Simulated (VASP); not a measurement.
# WS2 in VASP: further runs

Aim: see how the results for WS2 move with the level of theory and the settings. Levels: r2SCAN, HSE06. Tasks: single point.

Program: VASP 6.6.1. These are calculated values, not measurements. Logs are shortened: lines on timing, memory, paths and dates and some standing lists are left out, and cuts for length are marked.

## 1. The cell of the first run

The cell holds a slab with vacuum, 3 atoms: a = 3.180 Å, b = 3.194 Å, c = 30.833 Å, α = 90.00°, β = 90.00°, γ = 120.43°.

## 2. Single point, r2SCAN (shear xy strain -1.0%)

POSCAR reads:

```
WS2
1.0
    3.1803124565     -0.0159015623      0.0000000000
   -1.6039273852      2.7621821605      0.0000000000
    0.0000000000      0.0000000000     30.8325707176
W S
1 2
Direct
    0.3339508935      0.6666816035      0.2918991116
    0.6663578866      0.3333258649      0.3424757526
    0.6663578866      0.3333258649      0.2413224705
```

INCAR.step1 reads:

```
  ALGO = Normal
  DIPOL = 0.5 0.5 0.292
  EDIFF = 1E-4
  ENCUT = 520
  GGA = PE
  IDIPOL = 3
  ISMEAR = 0
  LASPH = True
  LCHARG = False
  LDIPOL = True
  LREAL = False
  LWAVE = True
  NBANDS = 20
  NELM = 80
  PREC = Accurate
  SIGMA = 0.01
```

INCAR.step2 reads:

```
  ALGO = Normal
  DIPOL = 0.5 0.5 0.292
  EDIFF = 1E-7
  ENCUT = 520
  IDIPOL = 3
  ISIF = 2
  ISMEAR = 0
  ISTART = 1
  LASPH = True
  LCHARG = False
  LDIPOL = True
  LMIXTAU = True
  LREAL = False
  LWAVE = False
  METAGGA = R2SCAN
  NBANDS = 20
  NELM = 80
  PREC = Accurate
  SIGMA = 0.01
```

KPOINTS reads:

```
k-points
0
Gamma
  12 12 1
```

Potentials or basis: VASP PAW PBE potentials, release 64 (W_sv, S).

Run with:

```bash
cat potpaw_PBE.64/W_sv/POTCAR potpaw_PBE.64/S/POTCAR > POTCAR
cp INCAR.step1 INCAR
mpirun -np 1 vasp_std > vasp.out
cp INCAR.step2 INCAR
mpirun -np 1 vasp_std > vasp.out
```

OUTCAR:

```text
EDIFF = 1E-7
   ENCUT = 520
   ISIF = 2
   ISMEAR = 0
   ISTART = 1
   LASPH = True
   LREAL = False
   METAGGA = R2SCAN
   NELM = 80
   PREC = Accurate

 ion  position               nearest neighbor table
   1  0.334  0.667  0.292-   2 2.40   3 2.40   2 2.41   3 2.41   2 2.41   3 2.41
   2  0.666  0.333  0.342-   1 2.40   1 2.41   1 2.41
   3  0.666  0.333  0.241-   1 2.40   1 2.41   1 2.41

  LATTYP: Found a simple monoclinic cell.
 ALAT       =     3.1665512813
 B/A-ratio  =     9.7369560694
 C/A-ratio  =     1.0043583469
 COS(beta)  =    -0.4934813924

  Lattice vectors:

 A1 = (   1.5763850713,   2.7462805982,   0.0000000000)
 A2 = (   0.0000000000,   0.0000000000, -30.8325707176)
 A3 = (  -3.1803124565,   0.0159015623,   0.0000000000)

Analysis of symmetry for initial positions (statically):
=====================================================================
 Subroutine PRICEL returns:
 Original cell was already a primitive cell.

 Routine SETGRP: Setting up the symmetry group for a
 simple monoclinic supercell.

 Subroutine GETGRP returns: Found  2 space group operations
 (whereof  1 operations were pure point group operations)
 out of a pool of  4 trial point group operations.

The static configuration has the point symmetry C_1 .
 The point group associated with its full space group is C_1h.

Analysis of symmetry for dynamics (positions and initial velocities):
=====================================================================
 Subroutine PRICEL returns:
 Original cell was already a primitive cell.

 Routine SETGRP: Setting up the symmetry group for a
 simple monoclinic supercell.

 Subroutine GETGRP returns: Found  2 space group operations
 (whereof  1 operations were pure point group operations)
 out of a pool of  4 trial point group operations.

The dynamic configuration has the point symmetry C_1 .
 The point group associated with its full space group is C_1h.

 Subroutine INISYM returns: Found  2 space group operations
 (whereof  1 operations are pure point group operations),
 and found     1 'primitive' translations

----------------------------------------------------------------------------------------

                                     Primitive cell

  volume of cell :     270.0655

  direct lattice vectors                    reciprocal lattice vectors
     3.180312456 -0.015901562  0.000000000     0.315350091  0.183115601  0.000000000
    -1.603927385  2.762182161  0.000000000     0.001815434  0.363086779  0.000000000
     0.000000000  0.000000000 30.832570718     0.000000000  0.000000000  0.032433235

  length of vectors
     3.180352210  3.194093509 30.832570718     0.364660121  0.363091318  0.032433235

  position of ions in fractional coordinates (direct lattice)
     0.333950894  0.666681604  0.291899112
     0.666357887  0.333325865  0.342475753
     0.666357887  0.333325865  0.241322471

  ion indices of the primitive-cell ions
   primitive index   ion index
                 1           1
                 2           2
                 3           3

----------------------------------------------------------------------------------------

 KPOINTS: k-points

Automatic generation of k-mesh.
 Grid dimensions read from file:
 generate k-points for:   12   12    1

 Generating k-lattice:

  Cartesian coordinates                     Fractional coordinates (reciprocal lattice)
     0.026279174  0.015259633  0.000000000     0.083333333  0.000000000  0.000000000
     0.000151286  0.030257232  0.000000000     0.000000000  0.083333333  0.000000000
     0.000000000  0.000000000  0.032433235     0.000000000  0.000000000  1.000000000

  Length of vectors
     0.030388343  0.030257610  0.032433235

  Shift w.r.t. Gamma in fractional coordinates (k-lattice)
     0.000000000  0.000000000  0.000000000

 Subroutine IBZKPT returns following result:
 ===========================================

 Found     74 irreducible k-points:

 Following reciprocal coordinates:
            Coordinates               Weight
  0.000000  0.000000  0.000000      1.000000
  0.083333  0.000000  0.000000      2.000000
  0.166667  0.000000  0.000000      2.000000
  0.250000  0.000000  0.000000      2.000000
  0.333333  0.000000  0.000000      2.000000
  0.416667  0.000000  0.000000      2.000000
[... 16 lines left out ...]
  0.250000  0.166667  0.000000      2.000000
  0.333333  0.166667  0.000000      2.000000
 [... further k-points ...]
   k-points           NKPTS =     74   k-points in BZ     NKDIM =     74   number of bands    NBANDS=     20
   number of dos      NEDOS =    301   number of ions     NIONS =      3
   total plane-waves  NPLWV = 138240
   dimension x,y,z NGX =    24 NGY =   24 NGZ =  240
   dimension x,y,z NGXF=    48 NGYF=   48 NGZF=  480
   ions per type =               1   2
   NGX,Y,Z   is equivalent  to a cutoff of  12.55, 12.49, 12.94 a.u.
   NGXF,Y,Z  is equivalent  to a cutoff of  25.09, 24.98, 25.88 a.u.
 SYSTEM =  unknown system
   PREC   = accura    normal or accurate (medium, high low for compatibility)
   ISTART =      1    job   : 0-new  1-cont  2-samecut
   ICHARG =      0    charge: 1-file 2-atom 10-const
   ISPIN  =      1    spin polarized calculation?
   LNONCOLLINEAR =      F non collinear calculations
   LSORBIT =      F    spin-orbit coupling
   LASPH  =      T    aspherical Exc in radial PAW
   ENCUT  =  520.0 eV  38.22 Ry    6.18 a.u.   5.91  5.94 57.33*2*pi/ulx,y,z
   NELM   =     80;   NELMIN=  2; NELMDL=  0     # of ELM steps
   EDIFF  = 0.1E-06   stopping-criterion for ELM
   LREAL  =      F    real-space projection
   EDIFFG = 0.1E-05   stopping-criterion for IOM
   NSW    =      0    number of steps for IOM
   IBRION =     -1    ionic relax: 0-MD 1-quasi-New 2-CG
   NFREE  =      0    steps in history (QN), initial steepest desc. (CG)
   ISIF   =      2    stress and relaxation
   ISYM   =      2    0-nonsym 1-usesym 2-fastsym
   POTIM  = 0.5000    time-step for ionic-motion
   TEBEG  =    0.0;   TEEND  =   0.0 temperature during run
   PSTRESS=    0.0 pullay stress
   NELECT =      26.0000    total number of electrons
   NUPDOWN=      -1.0000    fix difference up-down
   EMIN   =  10.00;   EMAX   =-10.00  energy-range for DOS
   EFERMI =   0.00;   METHOD = LEGACY
   ISMEAR =     0;   SIGMA  =   0.01  broadening in eV -4-tet -1-fermi 0-gaus
   EFERMI_NEDOS =   21; number of points for ismear=-14 and -15
   IALGO  =     38    algorithm
   IMIX   =      4    mixing-type and parameters
     AMIX     =   0.40;   BMIX     =  1.00
     AMIX_MAG =   1.60;   BMIX_MAG =  1.00
  volume/ion in A,a.u.               =      90.02       607.50
  Fermi-wavevector in a.u.,A,eV,Ry     =   0.750314  1.417887  7.659682  0.562971
  Thomas-Fermi vector in A             =   1.847036
   LORBIT       =      0    0 simple, 1 ext, 2 COOP (PROOUT), +10 PAW based schemes
   METAGGA = R2SCAN    functional components
   LHFCALC =     F    Hartree Fock is set to
   AEXX    =    0.0000 exact exchange contribution
   IVDW    =     0    specifies the selected vdW correction
   LEPSILON=     F    determine dielectric tensor
   LRPA    =     F    only Hartree local field effects (RPA)
 non-spin polarized calculation
 Gauss-broadening in eV      SIGMA  =   0.01
  energy-cutoff  :      520.00
  volume of cell :      270.07
 maximum number of plane-waves:      7328
   NGX = 11   NGY = 11   NGZ =115

 dipolmoment           0.000000      0.000000      0.000000 electrons x Angstroem

 number of electron      26.0000000 magnetization

 dipolmoment           0.000000      0.000000     -0.000000 electrons x Angstroem

 Free energy of the ion-electron system (eV)
  ---------------------------------------------------
  ext. energy  EPLUGINS =         0.00000000
  ---------------------------------------------------
  free energy    TOTEN  =       -70.03818550 eV

  energy without entropy =      -70.03818550  energy(sigma->0) =      -70.03818550

 E-fermi :  -3.2348     XC(G=0):  -2.5305

 val. band max:       -3.4143647780   @ k =   0.0000   0.0000   0.0000
 cond. band min:      -1.4961733438   @ k =   0.3333   0.3333   0.0000
 fundamental gap:      1.9181914342
 Fermi energy:        -3.2347885749

 k-point     1 :       0.0000    0.0000    0.0000
  band No.  band energies     occupation
      1     -79.3789      2.00000
      2     -42.9674      2.00000
      3     -42.8214      2.00000
      4     -42.8035      2.00000
      5     -18.9123      2.00000
      6     -17.1733      2.00000
[... 12 lines left out ...]
     19       2.4775      0.00000
     20       2.5372      0.00000

 k-point     2 :       0.0833    0.0000    0.0000
  band No.  band energies     occupation
      1     -79.3775      2.00000
      2     -42.9628      2.00000
      3     -42.8326      2.00000
      4     -42.8232      2.00000
      5     -18.7917      2.00000
      6     -17.1298      2.00000
[... 12 lines left out ...]
     19       2.6167      0.00000
     20       2.7427      0.00000

 k-point     3 :       0.1667    0.0000    0.0000
  band No.  band energies     occupation
      1     -79.3739      2.00000
      2     -42.9501      2.00000
      3     -42.8979      2.00000
      4     -42.8420      2.00000
      5     -18.4488      2.00000
      6     -17.0064      2.00000
[... 12 lines left out ...]
     19       3.0279      0.00000
     20       3.1970      0.00000

 k-point     4 :       0.2500    0.0000    0.0000
  band No.  band energies     occupation
      1     -79.3689      2.00000
      2     -42.9893      2.00000
      3     -42.9328      2.00000
      4     -42.8641      2.00000
      5     -17.9402      2.00000
      6     -16.8253      2.00000
[... 12 lines left out ...]
     19       3.6861      0.00000
     20       3.8563      0.00000

 k-point     5 :       0.3333    0.0000    0.0000
  band No.  band energies     occupation
      1     -79.3639      2.00000
      2     -43.0795      2.00000
      3     -42.9155      2.00000
      4     -42.8860      2.00000
      5     -17.3670      2.00000
      6     -16.6264      2.00000
[... 12 lines left out ...]
     19       4.4372      0.00000
     20       4.4928      0.00000

 k-point     6 :       0.4167    0.0000    0.0000
  band No.  band energies     occupation
      1     -79.3603      2.00000
      2     -43.1446      2.00000
      3     -42.9027      2.00000
      4     -42.9020      2.00000
      5     -16.8858      2.00000
      6     -16.4667      2.00000
[... 12 lines left out ...]
     19       4.6795      0.00000
     20       4.8727      0.00000

 k-point     7 :       0.5000    0.0000    0.0000
  band No.  band energies     occupation
      1     -79.3590      2.00000
      2     -43.1683      2.00000
      3     -42.9078      2.00000
      4     -42.8980      2.00000
      5     -16.6910      2.00000
      6     -16.4046      2.00000
[... 12 lines left out ...]
     19       4.7462      0.00000
     20       5.1222      0.00000
[... 277 lines left out ...]
 k-point    20 :       0.0000    0.1667    0.0000
  band No.  band energies     occupation
      1     -79.3740      2.00000
      2     -42.9505      2.00000
      3     -42.9044      2.00000
      4     -42.8332      2.00000
      5     -18.4533      2.00000
      6     -17.0108      2.00000
[... 12 lines left out ...]
     19       3.0233      0.00000
     20       3.1934      0.00000

 k-point    21 :       0.0833    0.1667    0.0000
  band No.  band energies     occupation
      1     -79.3708      2.00000
      2     -42.9557      2.00000
      3     -42.9394      2.00000
      4     -42.8550      2.00000
      5     -18.1353      2.00000
      6     -16.8959      2.00000
[... 12 lines left out ...]
     19       3.4300      0.00000
     20       3.6093      0.00000

 k-point    22 :       0.1667    0.1667    0.0000
  band No.  band energies     occupation
      1     -79.3665      2.00000
      2     -43.0210      2.00000
      3     -42.9243      2.00000
      4     -42.8879      2.00000
      5     -17.6669      2.00000
      6     -16.7274      2.00000
[... 12 lines left out ...]
     19       4.0869      0.00000
     20       4.2883      0.00000

 k-point    23 :       0.2500    0.1667    0.0000
  band No.  band energies     occupation
      1     -79.3622      2.00000
      2     -43.0822      2.00000
      3     -42.9236      2.00000
      4     -42.9093      2.00000
      5     -17.1454      2.00000
      6     -16.5413      2.00000
[... 12 lines left out ...]
     19       4.8301      0.00000
     20       4.9147      0.00000

 k-point    24 :       0.3333    0.1667    0.0000
  band No.  band energies     occupation
      1     -79.3591      2.00000
      2     -43.1246      2.00000
      3     -42.9509      2.00000
      4     -42.8984      2.00000
      5     -16.7172      2.00000
      6     -16.3914      2.00000
[... 12 lines left out ...]
     19       5.4131      0.00000
     20       5.6950      0.00000

 [... further k-points ...]

------------------------ aborting loop because EDIFF is reached ----------------------------------------

 vacuum level on the upper side and lower side of the slab       (xc-potential included)        -0.001        -0.002

  FORCE on cell =-STRESS in cart. coord.  units (eV):
  Direction    XX          YY          ZZ          XY          YZ          ZX
  --------------------------------------------------------------------------------------
  -------------------------------------------------------------------------------------
  Total        0.1051238      0.1102916      0.0409190      0.3311246      0.0000000      0.0000000
  in kB        0.6236521      0.6543107      0.2427540      1.9644133      0.0000000      0.0000000
  external PRESSURE =       0.5069056 kB  Pullay stress =       0.0000000 kB

 VOLUME and BASIS-vectors are now :
 -----------------------------------------------------------------------------
  energy-cutoff  :      520.00
  volume of cell :      270.07
      direct lattice vectors                 reciprocal lattice vectors
     3.180312456 -0.015901562  0.000000000     0.315350091  0.183115601  0.000000000
    -1.603927385  2.762182161  0.000000000     0.001815434  0.363086779  0.000000000
     0.000000000  0.000000000 30.832570718     0.000000000  0.000000000  0.032433235

 POSITION                                       TOTAL-FORCE (eV/Angst)
 -----------------------------------------------------------------------------------
     -0.00724      1.83619      9.00000         0.000568      0.000038      0.000000
      1.58460      0.91011     10.55941        -0.000284     -0.000019      0.019899
      1.58460      0.91011      7.44059        -0.000284     -0.000019     -0.019899
 -----------------------------------------------------------------------------------
    total drift:                                0.000086      0.000013     -0.000057

  FREE ENERGIE OF THE ION-ELECTRON SYSTEM (eV)
  ---------------------------------------------------
  free  energy   TOTEN  =       -70.0381855032 eV

  energy  without entropy=      -70.0381855032  energy(sigma->0) =      -70.03818550

 vacuum level on the upper side and lower side of the slab         2.479         2.479
```

Run time: 41 min. Hardware: 1 thread of Intel Xeon 6975P-C (Granite Rapids), shared host; peak memory 0.64 GiB.

Results:

| Item | Value |
| --- | --- |
| Free energy | -70.0382 eV |
| Largest force | 0.020 eV/Å |
| Band gap on the k mesh | 1.92 eV (least direct gap 1.93 eV) |

Forces in eV/Å, atoms in the order of the input:
```
W    0.001  0.000  0.000
S    0.000  0.000  0.020
S    0.000  0.000 -0.020
```

Levels at points of the mesh, in eV from the valence-band top:
| k point | band 9 | band 10 | band 11 | band 12 | band 13 | band 14 | band 15 | band 16 | band 17 | band 18 |
| --- | --- | --- | --- | --- | --- | --- | --- | --- | --- | --- |
| (0.00, 0.00, 0.00) | -3.00 | -2.23 | -1.81 | -1.74 | 0.00 | 3.05 | 3.11 | 3.18 | 3.29 | 5.61 |
| (0.50, 0.00, 0.00) | -4.64 | -3.70 | -2.24 | -1.49 | -0.95 | 3.02 | 3.49 | 4.39 | 4.99 | 5.58 |
| (0.00, 0.50, 0.00) | -4.65 | -3.63 | -2.26 | -1.43 | -0.98 | 3.00 | 3.49 | 4.42 | 5.01 | 5.56 |
| (0.50, 0.50, 0.00) | -4.66 | -3.56 | -2.29 | -1.37 | -1.01 | 3.00 | 3.47 | 4.44 | 5.03 | 5.53 |

Caveat: the cell differs from its parent crystal (shear xy strain -1.0%); the PAW data sets were made with another functional, which shifts forces and pressure a little; spin-orbit coupling is left out, which moves the levels of the heavy elements.

## 3. Single point, HSE06 (strain -5.0%)

POSCAR reads:

```
WS2
1.0
    3.0212968337      0.0000000000      0.0000000000
   -1.5106484168      2.6165198104      0.0000000000
    0.0000000000      0.0000000000     30.8325707176
W S
1 2
Direct
    0.3333333333      0.6666666667      0.2918991116
    0.6666666667      0.3333333333      0.3443367190
    0.6666666667      0.3333333333      0.2394615041
```

INCAR.step1 reads:

```
SYSTEM = WS2
PREC = Accurate
ENCUT = 520
EDIFF = 1E-5
ISMEAR = 0
SIGMA = 0.01
LREAL = .False.
LASPH = .True.
NELM = 60
ALGO = Normal
ISIF = 2
LWAVE = .True.
LDIPOL = .True.
IDIPOL = 3
DIPOL = 0.5 0.5 0.292
NBANDS = 20
GGA = PE
```

INCAR.step2 reads:

```
SYSTEM = WS2
PREC = Accurate
ENCUT = 520
EDIFF = 1E-6
ISMEAR = 0
SIGMA = 0.01
LREAL = .False.
LASPH = .True.
NELM = 60
ALGO = Normal
ISIF = 2
LWAVE = .False.
LCHARG = .True.
LDIPOL = .True.
IDIPOL = 3
DIPOL = 0.5 0.5 0.292
GGA = PE
LHFCALC = .True.
HFSCREEN = 0.2079
PRECFOCK = Normal
LELF = .True.
LVHAR = .True.
LVACPOTAV = .True.
NBANDS = 20
ISTART = 1
```

KPOINTS reads:

```
Automatic mesh
0
Gamma
  6 6 1
  0 0 0
```

Potentials or basis: VASP PAW PBE potentials, release 64 (W_sv, S).

Run with:

```bash
cat potpaw_PBE.64/W_sv/POTCAR potpaw_PBE.64/S/POTCAR > POTCAR
cp INCAR.step1 INCAR
mpirun -np 1 vasp_std > vasp.out
cp INCAR.step2 INCAR
mpirun -np 1 vasp_std > vasp.out
```

Run time: 26 min. Hardware: 1 thread of Intel Xeon 8259CL, shared host; peak memory 0.52 GiB.

The run converged. Its results:

| Quantity | Value |
| --- | --- |
| Free energy | -27.9029 eV |
| Largest force | 0.282 eV/Å |
| Band gap on the k mesh | 2.36 eV (least direct gap 3.23 eV) |
| Ionisation potential of the upper face | 5.92 eV |

Forces on the atoms (eV/Å):
```
W    0.000  0.000  0.000
S    0.000  0.000 -0.282
S    0.000  0.000  0.282
```

Levels at points of the mesh, in eV from the valence-band top:
```tsv
k point	band 10	band 11	band 12	band 13	band 14	band 15	band 16	band 17
(0.00, 0.00, 0.00)	-2.90	-1.29	-1.29	-0.79	4.09	4.09	4.12	4.12
(0.50, 0.00, 0.00)	-3.70	-3.03	-1.31	-1.02	4.32	4.45	4.94	5.95
```

Caveat: the cell differs from its parent crystal (strain -5.0%); the PAW data sets were made with another functional, which shifts forces and pressure a little; spin-orbit coupling is left out, which moves the levels of the heavy elements.
